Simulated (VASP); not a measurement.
# Sn (P6/mmm) in VASP: a series of runs, part 2 of 2

VASP 6.6.1. Earlier steps stand in the parts before.

### Step 3. Relaxation of cell and atoms, PBEsol

This run uses another cell than the first one, of 28.03 Å³/atom.

INCAR

```
SYSTEM = Sn
PREC = Accurate
ENCUT = 600
EDIFF = 1E-7
ISMEAR = -1
SIGMA = 0.1
LREAL = .FALSE.
LASPH = .TRUE.
NELM = 60
ALGO = Normal
ISIF = 3
LWAVE = .FALSE.
LCHARG = .FALSE.
GGA = PS
IBRION = 2
NSW = 80
EDIFFG = -0.01
```

KPOINTS

```
Automatic mesh
0
G
  7 7 10
  0 0 0
```

POSCAR

```
Sn
1.0
    5.4109849790      0.0000000000      0.0000000000
   -2.7054924895      4.6860504513      0.0000000000
    0.0000000000      0.0000000000      3.3169337921
Sn
3
Direct
    0.0000000000      0.0000000000      0.0000000000
    0.3333333333      0.6666666667      0.5000000000
    0.6666666667      0.3333333333      0.5000000000
```

Potentials or basis: VASP PAW PBE potentials, release 64 (Sn_d).

Launch:

```console
cat potpaw_PBE.64/Sn_d/POTCAR > POTCAR
mpirun -np 1 vasp_std > vasp.out
```

OUTCAR:

```text
SYSTEM = Sn
   PREC = Accurate
   ENCUT = 600
   EDIFF = 1E-7
   ISMEAR = -1
   LREAL = .FALSE.
   LASPH = .TRUE.
   NELM = 60
   ISIF = 3
   GGA = PS
   IBRION = 2
   NSW = 80
   EDIFFG = -0.01

 ion  position               nearest neighbor table
   1  0.000  0.000  0.000-   2 3.54   3 3.54   2 3.54   3 3.54   2 3.54   2 3.54   3 3.54   3 3.54
                             3 3.54   3 3.54   2 3.54   2 3.54
   2  0.333  0.667  0.500-   3 3.12   3 3.12   3 3.12   1 3.54   1 3.54   1 3.54   1 3.54   1 3.54
                             1 3.54
   3  0.667  0.333  0.500-   2 3.12   2 3.12   2 3.12   1 3.54   1 3.54   1 3.54   1 3.54   1 3.54
                             1 3.54

  LATTYP: Found a hexagonal cell.
 ALAT       =     5.4109849790
 C/A-ratio  =     0.6130000000

  Lattice vectors:

 A1 = (   5.4109849790,   0.0000000000,   0.0000000000)
 A2 = (  -2.7054924895,   4.6860504513,   0.0000000000)
 A3 = (   0.0000000000,   0.0000000000,   3.3169337921)

Analysis of symmetry for initial positions (statically):
=====================================================================
 Subroutine PRICEL returns:
 Original cell was already a primitive cell.

 Routine SETGRP: Setting up the symmetry group for a
 hexagonal supercell.

 Subroutine GETGRP returns: Found 24 space group operations
 (whereof 24 operations were pure point group operations)
 out of a pool of 24 trial point group operations.

The static configuration has the point symmetry D_6h.

Analysis of symmetry for dynamics (positions and initial velocities):
=====================================================================
 Subroutine PRICEL returns:
 Original cell was already a primitive cell.

 Routine SETGRP: Setting up the symmetry group for a
 hexagonal supercell.

 Subroutine GETGRP returns: Found 24 space group operations
 (whereof 24 operations were pure point group operations)
 out of a pool of 24 trial point group operations.

The dynamic configuration has the point symmetry D_6h.

 Subroutine INISYM returns: Found 24 space group operations
 (whereof 24 operations are pure point group operations),
 and found     1 'primitive' translations

----------------------------------------------------------------------------------------

                                     Primitive cell

  volume of cell :      84.1047

  direct lattice vectors                    reciprocal lattice vectors
     5.410984979  0.000000000  0.000000000     0.184809236  0.106699662  0.000000000
    -2.705492490  4.686050451  0.000000000     0.000000000  0.213399324  0.000000000
     0.000000000  0.000000000  3.316933792     0.000000000  0.000000000  0.301483256

  length of vectors
     5.410984979  5.410984979  3.316933792     0.213399324  0.213399324  0.301483256

  position of ions in fractional coordinates (direct lattice)
     0.000000000  0.000000000  0.000000000
     0.333333333  0.666666667  0.500000000
     0.666666667  0.333333333  0.500000000

  ion indices of the primitive-cell ions
   primitive index   ion index
                 1           1
                 2           2
                 3           3

----------------------------------------------------------------------------------------
[... 51 lines left out ...]
 [... further k-points ...]
   k-points           NKPTS =     48   k-points in BZ     NKDIM =     48   number of bands    NBANDS=     25
   number of dos      NEDOS =    301   number of ions     NIONS =      3
   total plane-waves  NPLWV =  64512
   dimension x,y,z NGX =    48 NGY =   48 NGZ =   28
   dimension x,y,z NGXF=    96 NGYF=   96 NGZF=   56
   ions per type =               3
   NGX,Y,Z   is equivalent  to a cutoff of  14.75, 14.75, 14.03 a.u.
   NGXF,Y,Z  is equivalent  to a cutoff of  29.49, 29.49, 28.07 a.u.
 SYSTEM =  Sn
   PREC   = accura    normal or accurate (medium, high low for compatibility)
   ISTART =      0    job   : 0-new  1-cont  2-samecut
   ICHARG =      2    charge: 1-file 2-atom 10-const
   ISPIN  =      1    spin polarized calculation?
   LNONCOLLINEAR =      F non collinear calculations
   LSORBIT =      F    spin-orbit coupling
   LASPH  =      T    aspherical Exc in radial PAW
   ENCUT  =  600.0 eV  44.10 Ry    6.64 a.u.  10.81 10.81  6.62*2*pi/ulx,y,z
   NELM   =     60;   NELMIN=  2; NELMDL= -5     # of ELM steps
   EDIFF  = 0.1E-06   stopping-criterion for ELM
   LREAL  =      F    real-space projection
   EDIFFG = -.1E-01   stopping-criterion for IOM
   NSW    =     80    number of steps for IOM
   IBRION =      2    ionic relax: 0-MD 1-quasi-New 2-CG
   NFREE  =      1    steps in history (QN), initial steepest desc. (CG)
   ISIF   =      3    stress and relaxation
   ISYM   =      2    0-nonsym 1-usesym 2-fastsym
   POTIM  = 0.5000    time-step for ionic-motion
   TEBEG  =    0.0;   TEEND  =   0.0 temperature during run
   PSTRESS=    0.0 pullay stress
   NELECT =      42.0000    total number of electrons
   NUPDOWN=      -1.0000    fix difference up-down
   EMIN   =  10.00;   EMAX   =-10.00  energy-range for DOS
   EFERMI =   0.00;   METHOD = LEGACY
   ISMEAR =    -1;   SIGMA  =   0.10  broadening in eV -4-tet -1-fermi 0-gaus
   EFERMI_NEDOS =   21; number of points for ismear=-14 and -15
   IALGO  =     38    algorithm
   IMIX   =      4    mixing-type and parameters
     AMIX     =   0.40;   BMIX     =  1.00
     AMIX_MAG =   1.60;   BMIX_MAG =  1.00
  volume/ion in A,a.u.               =      28.03       189.19
  Fermi-wavevector in a.u.,A,eV,Ry     =   1.298827  2.454427 22.952361  1.686951
  Thomas-Fermi vector in A             =   2.430130
   LORBIT       =      0    0 simple, 1 ext, 2 COOP (PROOUT), +10 PAW based schemes
   GGA     = PS    functional components
   LHFCALC =     F    Hartree Fock is set to
   AEXX    =    0.0000 exact exchange contribution
   IVDW    =     0    specifies the selected vdW correction
   LEPSILON=     F    determine dielectric tensor
   LRPA    =     F    only Hartree local field effects (RPA)
 conjugate gradient relaxation of ions
 non-spin polarized calculation
  energy-cutoff  :      600.00
  volume of cell :       84.10
 maximum number of plane-waves:      2830
 NGX is ok and might be reduce to    48

--------------------------------------- Ionic step        1  -------------------------------------------

 number of electron      42.0000011 magnetization

 Free energy of the ion-electron system (eV)
  ---------------------------------------------------
  ext. energy  EPLUGINS =         0.00000000
  ---------------------------------------------------
  free energy    TOTEN  =       -12.64724723 eV

  energy without entropy =      -12.59046121  energy(sigma->0) =      -12.61885422

------------------------ aborting loop because EDIFF is reached ----------------------------------------

  FORCE on cell =-STRESS in cart. coord.  units (eV):
  Direction    XX          YY          ZZ          XY          YZ          ZX
  --------------------------------------------------------------------------------------
  -------------------------------------------------------------------------------------
  Total       -1.5220464     -1.5220464     -1.6210323     -0.0000000      0.0000000      0.0000000
  in kB      -28.9946835    -28.9946835    -30.8803468     -0.0000000      0.0000000      0.0000000
  external PRESSURE =     -29.6232379 kB  Pullay stress =       0.0000000 kB
[... 246 lines left out ...]
--------------------------------------- Ionic step        8  -------------------------------------------

 number of electron      41.9999986 magnetization

 Free energy of the ion-electron system (eV)
  ---------------------------------------------------
  ext. energy  EPLUGINS =         0.00000000
  ---------------------------------------------------
  free energy    TOTEN  =       -12.69748150 eV

  energy without entropy =      -12.64477552  energy(sigma->0) =      -12.67112851

 E-fermi :   8.4031     XC(G=0): -10.6492

 val. band max:        8.3836644524   @ k =   0.2857   0.1429   0.3000
 cond. band min:       8.4123201784   @ k =   0.2857  -0.0000   0.2000
 fundamental gap:      0.0286557260
 Fermi energy:         8.4030546746

 k-point     1 :       0.0000    0.0000    0.0000
  band No.  band energies     occupation
      1     -13.2662      2.00000
      2     -13.1791      2.00000
      3     -13.1791      2.00000
      4     -13.1635      2.00000
      5     -13.1226      2.00000
      6     -13.1226      2.00000
[... 661 lines left out ...]
     24      10.5241      0.00000
     25      13.2372      0.00000

 [... further k-points ...]

------------------------ aborting loop because EDIFF is reached ----------------------------------------

  FORCE on cell =-STRESS in cart. coord.  units (eV):
  Direction    XX          YY          ZZ          XY          YZ          ZX
  --------------------------------------------------------------------------------------
  -------------------------------------------------------------------------------------
  Total        0.0169594      0.0169594      0.0159416      0.0000000      0.0000000      0.0000000
  in kB        0.3441397      0.3441397      0.3234863      0.0000000      0.0000000      0.0000000
  external PRESSURE =       0.3372552 kB  Pullay stress =       0.0000000 kB
[... 18 lines left out ...]
  FREE ENERGIE OF THE ION-ELECTRON SYSTEM (eV)
  ---------------------------------------------------
  free  energy   TOTEN  =       -12.6974815008 eV

  energy  without entropy=      -12.6447755165  energy(sigma->0) =      -12.67112851

 reached required accuracy - stopping structural energy minimisation
```

CONTCAR:

```text
Sn
   1.00000000000000
     5.3090123299291339    0.0000000000000000   -0.0000000000000000
    -2.6545061649645669    4.5977395467140001    0.0000000000000000
    -0.0000000000000000    0.0000000000000000    3.2346660440193751
  Sn
     3
Direct
     0.0000000000000000    0.0000000000000000    0.0000000000000000
     0.3333333332999970    0.6666666667000030    0.5000000000000000
     0.6666666667000030    0.3333333332999970    0.5000000000000000

  0.00000000E+00  0.00000000E+00  0.00000000E+00
  0.00000000E+00  0.00000000E+00  0.00000000E+00
  0.00000000E+00  0.00000000E+00  0.00000000E+00
```

Run time: 6.1 min. Hardware: 1 thread of Intel Xeon Platinum 8488C (Sapphire Rapids), shared host; peak memory 0.3 GiB.

Results:

- Free energy: -12.6975 eV
- Relaxed volume: 26.32 Å³/atom
- Relaxed cell: a = 5.309 Å, b = 5.309 Å, c = 3.235 Å, α = 90.00°, β = 90.00°, γ = 120.00°
- Space group after relaxing (to 0.1 Å): P6/mmm (No. 191)
- Energy gained by relaxing: 16.7 meV/atom
- Ionic steps: 8
- Pressure after relaxing: 0.0 GPa
- Band gap on the k mesh: zero (bands 21 and 22 overlap by 4.59 eV)

Step by step:
```
step  energy change (eV)  largest force (eV/Å)  pressure (GPa)  volume (Å³)
   1              0.0000                0.0000           -2.96        84.10
   2             -0.0475                0.0000            0.77        77.95
   3             -0.0500                0.0000            0.01        79.01
   4             -0.0500                0.0000           -0.06        79.11
   5             -0.0502                0.0000           -0.07        79.10
   6             -0.0502                0.0000           -0.06        79.09
   7             -0.0502                0.0000           -0.06        79.09
   8             -0.0502                0.0000            0.03        78.96
```

Final structure:
```cif
data_structure
_symmetry_space_group_name_H-M 'P 1'
_symmetry_Int_Tables_number 1
_cell_length_a 5.3090
_cell_length_b 5.3090
_cell_length_c 3.2347
_cell_angle_alpha 90.000
_cell_angle_beta 90.000
_cell_angle_gamma 120.000
_cell_volume 78.96
loop_
_atom_site_label
_atom_site_type_symbol
_atom_site_fract_x
_atom_site_fract_y
_atom_site_fract_z
_atom_site_occupancy
Sn1 Sn 0.00000 0.00000 0.00000 1
Sn2 Sn 0.33333 0.66667 0.50000 1
Sn3 Sn 0.66667 0.33333 0.50000 1
```

Levels at points of the mesh, in eV from the Fermi level:
```tsv
k point	band 17	band 18	band 19	band 20	band 21	band 22	band 23	band 24	band 25
(0.00, 0.00, 0.00)	-5.65	-5.31	-2.76	-2.76	-2.63	-2.63	2.95	6.53	8.22
(0.00, 0.00, 0.50)	-7.07	-2.43	-1.38	-1.10	-0.70	-0.70	-0.45	0.66	0.66
```

Caveat: the PAW data sets were made with another functional, which shifts forces and pressure a little; spin-orbit coupling is left out, which moves the levels of the heavy elements.

The gap in the log of VASP goes by the Fermi energy; the results here count the filled bands.